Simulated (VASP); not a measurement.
# W in VASP: further runs, part 2 of 2

VASP 6.6.1. Earlier steps stand in the parts before.

### Step 3. Electric field gradients, PBE (xy shear strain of +1.5 %)

Contents of INCAR:

```
ALGO     = Normal         # electronic algorithm
EDIFF    = 1E-8           # SCF threshold, eV
ENCUT    = 400            # plane-wave cutoff, eV
GGA      = PE             # functional
GGA_COMPAT= F            
ISIF     = 2              # what is computed and relaxed
ISMEAR   = -1             # smearing method
LASPH    = T              # aspherical terms in the spheres
LCHARG   = F              # write CHGCAR
LEFG     = T            
LREAL    = F              # projectors in reciprocal space
LWAVE    = F              # write WAVECAR
NBANDS   = 13             # bands
NELM     = 120            # most SCF steps
PREC     = Accurate       # precision mode
SIGMA    = 0.08           # smearing width, eV
```

Contents of KPOINTS:

```
k-points
0
Gamma
  14 14 14
```

Contents of POSCAR:

```
W
1.0
   -1.5804098261      1.5804098261      1.5923524697
    1.5804098261     -1.5804098261      1.5923524697
    1.6042951132      1.6042951132     -1.5923524697
W
1
Direct
    0.0000000000      0.0000000000      0.0000000000
```

Potentials or basis: VASP PAW PBE potentials, release 64 (W_sv).

Command:

```sh
> cat potpaw_PBE.64/W_sv/POTCAR > POTCAR
> mpirun -np 1 vasp_std > vasp.out
```

OUTCAR:

```text
EDIFF = 1E-8
   ENCUT = 400
   GGA = PE
   ISIF = 2
   ISMEAR = -1
   LASPH = T
   LREAL = F
   NELM = 120
   PREC = Accurate

 ion  position               nearest neighbor table
   1  0.000  0.000  0.000-

  LATTYP: Found a face centered orthorhombic cell.
 ALAT       =     3.1847049394
 B/A-ratio  =     1.4036069606
 C/A-ratio  =     1.4248201641

  Lattice vectors:

 A1 = (   3.1847049393,   0.0238852871,   0.0000000000)
 A2 = (   1.6042951132,   1.6042951132,   1.5923524697)
 A3 = (   1.5804098261,  -1.5804098261,   1.5923524697)

Analysis of symmetry for initial positions (statically):
=====================================================================
 Subroutine PRICEL returns:
 Original cell was already a primitive cell.

 Routine SETGRP: Setting up the symmetry group for a
 face centered orthorhombic supercell.

 Subroutine GETGRP returns: Found  8 space group operations
 (whereof  8 operations were pure point group operations)
 out of a pool of  8 trial point group operations.

The static configuration has the point symmetry D_2h.

Analysis of symmetry for dynamics (positions and initial velocities):
=====================================================================
 Subroutine PRICEL returns:
 Original cell was already a primitive cell.

 Routine SETGRP: Setting up the symmetry group for a
 face centered orthorhombic supercell.

 Subroutine GETGRP returns: Found  8 space group operations
 (whereof  8 operations were pure point group operations)
 out of a pool of  8 trial point group operations.

The dynamic configuration has the point symmetry D_2h.

 Subroutine INISYM returns: Found  8 space group operations
 (whereof  8 operations are pure point group operations),
 and found     1 'primitive' translations

----------------------------------------------------------------------------------------

                                     Primitive cell

  volume of cell :      16.1493

  direct lattice vectors                    reciprocal lattice vectors
    -1.580409826  1.580409826  1.592352470    -0.002355139  0.314018495  0.314000832
     1.580409826 -1.580409826  1.592352470     0.314018495 -0.002355139  0.314000832
     1.604295113  1.604295113 -1.592352470     0.311663357  0.311663357  0.000000000

  length of vectors
     2.744262528  2.744262528  2.771842710     0.444082970  0.444082970  0.440758546

  position of ions in fractional coordinates (direct lattice)
     0.000000000  0.000000000  0.000000000

  ion indices of the primitive-cell ions
   primitive index   ion index
                 1           1

----------------------------------------------------------------------------------------

 KPOINTS: k-points

Automatic generation of k-mesh.
 Grid dimensions read from file:
 generate k-points for:   14   14   14

 Generating k-lattice:

  Cartesian coordinates                     Fractional coordinates (reciprocal lattice)
    -0.000168224  0.022429893  0.022428631     0.071428571  0.000000000  0.000000000
[... 73 lines left out ...]
   EFERMI =   0.00;   METHOD = LEGACY
   ISMEAR =    -1;   SIGMA  =   0.08  broadening in eV -4-tet -1-fermi 0-gaus
   EFERMI_NEDOS =   21; number of points for ismear=-14 and -15
   IALGO  =     38    algorithm
   IMIX   =      4    mixing-type and parameters
     AMIX     =   0.40;   BMIX     =  1.00
     AMIX_MAG =   1.60;   BMIX_MAG =  1.00
  volume/ion in A,a.u.               =      16.15       108.98
  Fermi-wavevector in a.u.,A,eV,Ry     =   1.560989  2.949841 33.153126  2.436686
  Thomas-Fermi vector in A             =   2.664120
   LORBIT       =      0    0 simple, 1 ext, 2 COOP (PROOUT), +10 PAW based schemes
   GGA     = PE    functional components
   LHFCALC =     F    Hartree Fock is set to
   AEXX    =    0.0000 exact exchange contribution
   IVDW    =     0    specifies the selected vdW correction
   LEPSILON=     F    determine dielectric tensor
   LRPA    =     F    only Hartree local field effects (RPA)
 non-spin polarized calculation
  energy-cutoff  :      400.00
  volume of cell :       16.15
 maximum number of plane-waves:       321
 NGX is ok and might be reduce to    18
   NGX =  9   NGY =  9   NGZ =  9

 number of electron      13.9999994 magnetization

 Free energy of the ion-electron system (eV)
  ---------------------------------------------------
  ext. energy  EPLUGINS =         0.00000000
  ---------------------------------------------------
  free energy    TOTEN  =       -12.95252872 eV

  energy without entropy =      -12.93978145  energy(sigma->0) =      -12.94615509

 E-fermi :  11.2440     XC(G=0): -13.5370

 val. band max:       11.2406412316   @ k =  -0.4286   0.5000   0.2857
 cond. band min:      11.2719476602   @ k =   0.5000   0.5000   0.2857
 fundamental gap:      0.0313064286
 Fermi energy:        11.2440322357

 k-point     1 :       0.0000    0.0000    0.0000
  band No.  band energies     occupation
      1     -63.0404      2.00000
      2     -26.6480      2.00000
      3     -26.6266      2.00000
      4     -26.6069      2.00000
      5       1.6423      2.00000
      6       9.8412      2.00000
      7       9.9668      2.00000
      8      10.1066      2.00000
      9      13.3917      0.00000
     10      13.3998      0.00000
     11      25.5168      0.00000
     12      25.6531      0.00000
     13      25.7882      0.00000
[... 354 lines left out ...]
  band No.  band energies     occupation
      1     -62.9328      2.00000
      2     -27.5900      2.00000
      3     -27.0021      2.00000
      4     -26.7201      2.00000
      5       5.6085      2.00000
      6       8.1328      2.00000
      7       9.2300      2.00000
      8      12.7841      0.00000
      9      14.2047      0.00000
     10      16.0588      0.00000
     11      23.5069      0.00000
     12      25.4557      0.00000
     13      28.7153      0.00000

 [... further k-points ...]

------------------------ aborting loop because EDIFF is reached ----------------------------------------

  FORCE on cell =-STRESS in cart. coord.  units (eV):
  Direction    XX          YY          ZZ          XY          YZ          ZX
  --------------------------------------------------------------------------------------
  -------------------------------------------------------------------------------------
  Total        0.0442555      0.0442555      0.0537591     -0.2192305      0.0000000      0.0000000
  in kB        4.3906056      4.3906056      5.3334689    -21.7499508      0.0000000      0.0000000
  external PRESSURE =       4.7048934 kB  Pullay stress =       0.0000000 kB

 VOLUME and BASIS-vectors are now :
 -----------------------------------------------------------------------------
  energy-cutoff  :      400.00
  volume of cell :       16.15
      direct lattice vectors                 reciprocal lattice vectors
    -1.580409826  1.580409826  1.592352470    -0.002355139  0.314018495  0.314000832
     1.580409826 -1.580409826  1.592352470     0.314018495 -0.002355139  0.314000832
     1.604295113  1.604295113 -1.592352470     0.311663357  0.311663357  0.000000000

 POSITION                                       TOTAL-FORCE (eV/Angst)
 -----------------------------------------------------------------------------------
      0.00000      0.00000      0.00000         0.000000      0.000000      0.000000
 -----------------------------------------------------------------------------------
    total drift:                                0.000000      0.000000      0.000000

  FREE ENERGIE OF THE ION-ELECTRON SYSTEM (eV)
  ---------------------------------------------------
  free  energy   TOTEN  =       -12.9525287239 eV

  energy  without entropy=      -12.9397814522  energy(sigma->0) =      -12.94615509

 Electric field gradients (V/A^2)
---------------------------------------------------------------------
 ion       V_xx      V_yy      V_zz      V_xy      V_xz      V_yz
---------------------------------------------------------------------
   1       0.632     0.632    -1.264    -2.680     0.000     0.000
---------------------------------------------------------------------

 Electric field gradients after diagonalization (V/A^2)
 (convention: |V_zz| > |V_xx| > |V_yy|)
----------------------------------------------------------------------
 ion       V_xx      V_yy      V_zz     asymmetry (V_yy - V_xx)/ V_zz
----------------------------------------------------------------------
   1      -2.048    -1.264     3.312       0.237
----------------------------------------------------------------------

           NMR quadrupolar parameters

 Cq : quadrupolar parameter    Cq=e*Q*V_zz/h
 eta: asymmetry parameters     (V_yy - V_xx)/ V_zz
 Q  : nuclear electric quadrupole moment in mb (millibarn)
----------------------------------------------------------------------
 ion       Cq(MHz)       eta       Q (mb)
----------------------------------------------------------------------
   1       0.008       0.237       1.000
----------------------------------------------------------------------
```

Wall time 45 s (1 thread of Intel Xeon 8481C, shared host); peak memory 0.17 GiB.

Results:

```
Free energy                             : -12.9525 eV
Pressure                                : 0.5 GPa
Band gap on the k mesh                  : zero (bands 7 and 8 overlap by 5.96 eV)
Largest electric field gradient by atom : W +3.3 V/Å²
```

Levels at points of the mesh, in eV from the Fermi level:
```csv
k point,band 3,band 4,band 5,band 6,band 7,band 8,band 9,band 10,band 11,band 12
"(0.00, 0.00, 0.00)",-37.87,-37.85,-9.60,-1.40,-1.28,-1.14,2.15,2.16,14.27,14.41
"(0.50, 0.00, 0.00)",-38.27,-37.88,-6.22,-3.55,0.55,2.03,2.98,5.91,10.72,11.37
"(0.50, 0.50, 0.00)",-38.29,-37.89,-6.21,-3.51,0.67,1.94,2.86,6.01,10.91,11.26
"(0.00, 0.00, 0.50)",-38.24,-37.86,-6.24,-3.59,0.43,2.13,3.10,5.82,10.51,11.48
"(0.50, 0.50, 0.50)",-38.72,-38.69,-5.76,-5.75,4.80,4.96,5.12,7.95,8.03,8.12
```

Electric field gradients, principal values (V/Å²):
| atom | least | middle | greatest (by size) |
| --- | --- | --- | --- |
| 1 W | -1.264 | -2.048 | 3.312 |

Caveat: the cell differs from its parent crystal (xy shear strain of +1.5 %); without QUAD_EFG the Cq values of the log hold for a quadrupole moment of 1 mb, not for the nuclei; spin-orbit coupling is left out, which moves the levels of the heavy elements.

### Step 4. Electric field gradients, PBE

Contents of INCAR:

```
SYSTEM = W
PREC     = Accurate       ! precision mode
ENCUT    = 400            ! plane-wave cutoff, eV
EDIFF    = 1E-8           ! SCF threshold, eV
ISMEAR   = -1             ! smearing method
SIGMA    = 0.08           ! smearing width, eV
LREAL    = .False.        ! projectors in reciprocal space
LASPH    = .True.         ! aspherical terms in the spheres
NELM     = 120            ! most SCF steps
ALGO     = Normal         ! electronic algorithm
ISIF     = 2              ! what is computed and relaxed
LWAVE    = .False.        ! write WAVECAR
LCHARG   = .False.        ! write CHGCAR
GGA      = PE             ! functional
LEFG     = .True.       
NBANDS   = 13             ! bands
GGA_COMPAT= .False.
```

Contents of KPOINTS:

```
Automatic mesh
0
Gamma
  14 14 14
  0 0 0
```

Contents of POSCAR:

```
W
1.0
   -1.5684671826      1.5923524697      1.5923524697
    1.5923524697     -1.5684671826      1.5923524697
    1.5923524697      1.5923524697     -1.5684671826
W
1
Direct
    0.0000000000      0.0000000000      0.0000000000
```

Potentials or basis: VASP PAW PBE potentials, release 64 (W_sv).

Command:

```sh
> cat potpaw_PBE.64/W_sv/POTCAR > POTCAR
> mpirun -np 1 vasp_std > vasp.out
```

OUTCAR:

```text
SYSTEM = W
   PREC = Accurate
   ENCUT = 400
   EDIFF = 1E-8
   ISMEAR = -1
   LREAL = .False.
   LASPH = .True.
   NELM = 120
   ISIF = 2
   GGA = PE

 ion  position               nearest neighbor table
   1  0.000  0.000  0.000-

  LATTYP: Found a trigonal (rhomboedric) cell.
 ALAT       =     2.7443145006
 COS(alpha) =    -0.3265745861

  Lattice vectors:

 A1 = (  -1.5684671826,   1.5923524697,   1.5923524697)
 A2 = (   1.5923524697,  -1.5684671826,   1.5923524697)
 A3 = (   1.5923524697,   1.5923524697,  -1.5684671826)

Analysis of symmetry for initial positions (statically):
=====================================================================
 Subroutine PRICEL returns:
 Original cell was already a primitive cell.

 Routine SETGRP: Setting up the symmetry group for a
 trigonal (rhombohedral) supercell.

 Subroutine GETGRP returns: Found 12 space group operations
[... 564 lines left out ...]
  external PRESSURE =       5.4124895 kB  Pullay stress =       0.0000000 kB

 VOLUME and BASIS-vectors are now :
 -----------------------------------------------------------------------------
  energy-cutoff  :      400.00
  volume of cell :       16.15
      direct lattice vectors                 reciprocal lattice vectors
    -1.568467183  1.592352470  1.592352470    -0.004675472  0.311698162  0.311698162
     1.592352470 -1.568467183  1.592352470     0.311698162 -0.004675472  0.311698162
     1.592352470  1.592352470 -1.568467183     0.311698162  0.311698162 -0.004675472

 POSITION                                       TOTAL-FORCE (eV/Angst)
 -----------------------------------------------------------------------------------
      0.00000      0.00000      0.00000        -0.000000     -0.000000     -0.000000
 -----------------------------------------------------------------------------------
    total drift:                                0.000000      0.000000      0.000000

  FREE ENERGIE OF THE ION-ELECTRON SYSTEM (eV)
  ---------------------------------------------------
  free  energy   TOTEN  =       -12.9494442156 eV

  energy  without entropy=      -12.9366642264  energy(sigma->0) =      -12.94305422

 Electric field gradients (V/A^2)
---------------------------------------------------------------------
 ion       V_xx      V_yy      V_zz      V_xy      V_xz      V_yz
---------------------------------------------------------------------
   1      -0.000    -0.000     0.000    -1.915    -1.915    -1.915
---------------------------------------------------------------------

 Electric field gradients after diagonalization (V/A^2)
 (convention: |V_zz| > |V_xx| > |V_yy|)
----------------------------------------------------------------------
 ion       V_xx      V_yy      V_zz     asymmetry (V_yy - V_xx)/ V_zz
----------------------------------------------------------------------
   1       1.915     1.915    -3.831       0.000
----------------------------------------------------------------------

           NMR quadrupolar parameters

 Cq : quadrupolar parameter    Cq=e*Q*V_zz/h
 eta: asymmetry parameters     (V_yy - V_xx)/ V_zz
 Q  : nuclear electric quadrupole moment in mb (millibarn)
----------------------------------------------------------------------
 ion       Cq(MHz)       eta       Q (mb)
----------------------------------------------------------------------
   1      -0.009       0.000       1.000
----------------------------------------------------------------------
```

stdout:

```text
POSCAR found type information on POSCAR W
 POSCAR found :  1 types and       1 ions
 scaLAPACK will be used
 LDA part: xc-table for (Slater+PW92), standard interpolation
 POSCAR, INCAR and KPOINTS ok, starting setup
 FFT: planning ... GRIDC
 FFT: planning ... GRID_SOFT
 FFT: planning ... GRID
 WAVECAR not read
 entering main loop
ion   1
```

Run time: 33 s. Hardware: 1 thread of Intel Xeon (Emerald Rapids), shared host; peak memory 0.15 GiB.

What came out:

- Free energy: -12.9494 eV
- Pressure: 0.5 GPa
- Band gap on the k mesh: zero (bands 7 and 8 overlap by 5.75 eV)
- Largest electric field gradient by atom: W -3.8 V/Å²

Stress tensor (GPa, compression positive):
```
 0.54 -2.06 -2.06
-2.06  0.54 -2.06
-2.06 -2.06  0.54
```

Levels at points of the mesh, in eV from the Fermi level:
```csv
k point,band 5,band 6,band 7,band 8,band 9,band 10
"(0.00, 0.00, 0.00)",-9.60,-1.41,-1.41,-1.01,2.16,2.16
"(0.50, 0.00, 0.00)",-6.24,-3.59,0.43,2.12,3.10,5.79
"(0.50, 0.50, 0.00)",-6.21,-3.52,0.67,1.94,2.87,6.01
"(0.50, 0.50, 0.50)",-5.76,-5.76,4.63,5.12,5.12,7.87
```

Electric field gradients, principal values (V/Å²):
```
atom  least  middle  greatest (by size)
 1 W  1.915   1.915              -3.831
```

Caveat: without QUAD_EFG the Cq values of the log hold for a quadrupole moment of 1 mb, not for the nuclei; spin-orbit coupling is left out, which moves the levels of the heavy elements.

### Step 5. Overview

```tsv
cell	gap on the mesh (eV)	pressure (GPa)
a = 2.758 Å, angles 109.5°, 1 atom	none	0.4
a = 2.744, b = 2.744, c = 2.772 Å, angles 109.5, 109.5, 109.1°, 1 atom	none	0.5
a = 2.744 Å, angles 109.1°, 1 atom	none	0.5
```

Alike in all rows: task electric field gradients; level PBE; potentials or basis VASP PAW PBE potentials, release 64 (W_sv); no spin polarisation; k mesh 14 × 14 × 14; cutoff (eV) 400; smearing fermi-dirac 0.08 eV.

Caveats: spin-orbit coupling is left out, which moves the levels of the heavy elements.

Absolute energies hang on the potentials; compare differences alone.

The gap in the log of VASP goes by the Fermi energy; the results here count the filled bands.